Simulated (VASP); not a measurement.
Wanted: the native input for a VASP 6.6.1 run.

```yaml
Task: single point
Functional: PBEsol
Potentials_or_basis: VASP PAW PBE potentials, release 64 (Ru_pv)
Cutoff: 520 eV
k_mesh: 18 × 18 × 10
Occupations: fermi-dirac, width 0.05 eV
Spin: no spin polarisation
Dipole_correction: no
Further_INCAR_settings: ALGO = Normal; EDIFF = 1e-06; NBANDS = 21
```

The structure of Ru lies in POSCAR:

```
Ru
1.0
    2.6896849338      0.0000000000      0.0000000000
   -1.3448424669      2.3293354808      0.0000000000
    0.0000000000      0.0000000000      4.2516984976
Ru
2
Direct
    0.3333333333      0.6666666667      0.2500000000
    0.6666666667      0.3333333333      0.7500000000
```

The input as run:

INCAR

```
  PREC = Accurate
  ENCUT = 520
  EDIFF = 1E-6
  ISMEAR = -1
  SIGMA = 0.05
  LREAL = F
  LASPH = T
  NELM = 100
  ALGO = Normal
  ISIF = 2
  LWAVE = F
  LCHARG = F
  GGA = PS
  NBANDS = 21
```

KPOINTS

```
Automatic mesh
0
Gamma
  18 18 10
```

Potentials or basis: VASP PAW PBE potentials, release 64 (Ru_pv).

Run with:

```bash
$ cat potpaw_PBE.64/Ru_pv/POTCAR > POTCAR
$ mpirun -np 1 vasp_std > vasp.out
```

It gave:

```json
{"Pressure": "0.0 GPa", "Band gap on the k mesh": "zero (bands 14 and 15 overlap by 3.22 eV)"}
```

Caveat: the PAW data sets were made with another functional, which shifts forces and pressure a little.

Wall time 56 s on 1 thread of Intel(R) Xeon(R) Platinum 8259CL CPU @ 2.50GHz (Skylake/Cascade Lake), with other jobs on the host, peak memory 0.21 GiB.
